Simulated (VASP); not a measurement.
Input of a VASP 6.6.1 run:

The input INCAR:

```
  PREC = Accurate
  ENCUT = 520
  EDIFF = 1E-6
  ISMEAR = 0
  SIGMA = 0.02
  LREAL = Auto
  LASPH = True
  NELM = 150
  ALGO = Normal
  ISIF = 2
  LWAVE = False
  LCHARG = False
  ISPIN = 2
  MAGMOM = 0 0 0 0 0 0 0 0 0 0 0 0 0 0 0 0 0 0 0 0 0 0 0 0 0 0 0 0 0 0 0 0 0 0 0 0 0 0 0 0 0 0 0 0 0 0 0 0 0 0 0 0 0 0 0 0 0 0 0 0 0 0 1
  LORBIT = 11
  IBRION = 2
  NSW = 80
  EDIFFG = -0.03
  NELECT = 249.0
  LUSENCCL = False
```

KPOINTS

```
regular mesh
0
Gamma
  1 1 1
```

File POSCAR:

```
AlSi62
1.0
   10.8600000000      0.0000000000      0.0000000000
    0.0000000000     10.8600000000      0.0000000000
    0.0000000000      0.0000000000     10.8600000000
Si Al
62 1
Direct
    0.5027867000     -0.0010110000      0.0002693000
    0.6235678000      0.1238021000      0.1247589000
    0.7525891000      0.2543033000     -0.0010093000
    0.8795594000      0.3746498000      0.1227469000
    0.7499131000     -0.0008603000      0.2499191000
    0.8716871000      0.1279382000      0.3725748000
   -0.0046683000      0.0020226000     -0.0004650000
    0.1242674000      0.1266543000      0.1226829000
    0.2496577000      0.2497830000     -0.0028928000
    0.3754431000      0.3711279000      0.1231632000
    0.5000839000      0.5001127000      0.0024941000
    0.6230407000      0.6235048000      0.1278348000
    0.7533050000      0.7506264000      0.0046673000
    0.8734308000      0.8734376000      0.1271258000
    0.2493781000      0.0029587000      0.2485156000
    0.3748489000      0.1218116000      0.3812225000
    0.5067469000      0.2508002000      0.2519854000
    0.6224056000      0.3748611000      0.3767333000
    0.7437797000      0.4991024000      0.2482274000
    0.8727335000      0.6297522000      0.3699772000
    0.5000207000      0.0026270000      0.4994810000
    0.6194865000      0.1195963000      0.6252505000
    0.7533901000      0.2522466000      0.4976921000
    0.8802757000      0.3753536000      0.6223806000
    0.7553273000      0.0025475000      0.7535612000
    0.8795108000      0.1264083000      0.8742934000
    0.1258193000      0.6216391000      0.1268440000
    0.2485000000      0.7454255000      0.0028108000
    0.3730548000      0.8705279000      0.1325731000
    0.0063431000      0.2500653000      0.2534875000
    0.1285699000      0.3769846000      0.3787874000
    0.2512973000      0.4987238000      0.2442475000
    0.3741103000      0.6295046000      0.3789402000
    0.5016579000      0.7538023000      0.2487004000
    0.6266850000      0.8744414000      0.3731108000
   -0.0008212000     -0.0003380000      0.5021503000
    0.1299261000      0.1255292000      0.6231356000
    0.2529627000      0.2515228000      0.4984014000
    0.3831839000      0.3775173000      0.6246133000
    0.5002984000      0.4997871000      0.4996405000
    0.6303009000      0.6208057000      0.6220032000
    0.7487788000      0.7500231000      0.4959741000
    0.8702836000      0.8755568000      0.6228336000
    0.2506951000     -0.0017057000      0.7502755000
    0.3757342000      0.1178156000      0.8734079000
    0.4990816000      0.2506698000      0.7547481000
    0.6216191000      0.3730083000      0.8783839000
    0.7532735000      0.5033197000      0.7475947000
    0.8784443000      0.6260998000      0.8757448000
   -0.0007177000      0.7517677000      0.2489809000
    0.1264245000      0.8724295000      0.3754220000
    0.0019098000      0.4975097000      0.5011516000
    0.1210106000      0.6196224000      0.6278710000
    0.2485326000      0.7489386000      0.4959733000
    0.3734417000      0.8718292000      0.6288354000
   -0.0025165000      0.2517807000      0.7507572000
    0.2505301000      0.5000017000      0.7516946000
    0.3717358000      0.6293604000      0.8708181000
    0.4953149000      0.7491810000      0.7492242000
    0.6254272000      0.8679640000      0.8709763000
   -0.0052685000      0.7481313000      0.7509572000
    0.1252155000      0.8730900000      0.8783694000
    0.0012884000      0.4967553000      0.0030827000
```

Potentials or basis: VASP PAW LDA potentials, release 64 (Si, Al).

Command:

```bash
$ cat potpaw_LDA.64/Si/POTCAR potpaw_LDA.64/Al/POTCAR > POTCAR
$ mpirun -np 1 vasp_gam > vasp.out
```

Question: Estimate the net moment.

Answer: 0.87 μB per cell.

Question: Predict the energy gained by relaxing.

Answer: 23.8 meV/atom.

The path:
```
step  energy change (eV)  largest force (eV/Å)  pressure (GPa)
   1              0.0000                1.8648           -3.08
   2             -1.2962                0.5325           -3.37
   3             -1.3013                0.5402           -3.37
   4             -1.3992                0.1978           -3.38
   5             -1.4093                0.2064           -3.39
   6             -1.4397                0.1273           -3.40
   7             -1.4463                0.1397           -3.40
   8             -1.4643                0.1116           -3.41
   9             -1.4697                0.1067           -3.42
  10             -1.4781                0.0601           -3.43
  11             -1.4787                0.0693           -3.43
  12             -1.4837                0.0581           -3.44
  13             -1.4849                0.0716           -3.45
  14             -1.4884                0.0763           -3.46
  15             -1.4885                0.0790           -3.47
  16             -1.4909                0.0714           -3.49
  17             -1.4912                0.0674           -3.49
  18             -1.4926                0.0558           -3.51
  19             -1.4926                0.0559           -3.51
  20             -1.4938                0.0512           -3.52
  21             -1.4942                0.0506           -3.53
  22             -1.4950                0.0505           -3.54
  23             -1.4966                0.0458           -3.57
  24             -1.4953                0.1065           -3.63
  25             -1.4968                0.0499           -3.59
  26             -1.4980                0.0424           -3.61
  27             -1.4997                0.0398           -3.66
  28             -1.5013                0.0264           -3.68
```

Caveat: the k points lie up to 0.58 Å⁻¹ apart; the cell carries a net charge on a neutralising background, which shifts energy and pressure; the cell is charged against a uniform background, so pressure and absolute levels hang on convention.

The LDA relaxation behind this (63 atoms in its input) took 21 min on one NVIDIA H100 GPU, with one MPI rank of Intel Xeon Platinum 8481C (Sapphire Rapids). The host and GPU were shared with other jobs, which can slow a run.
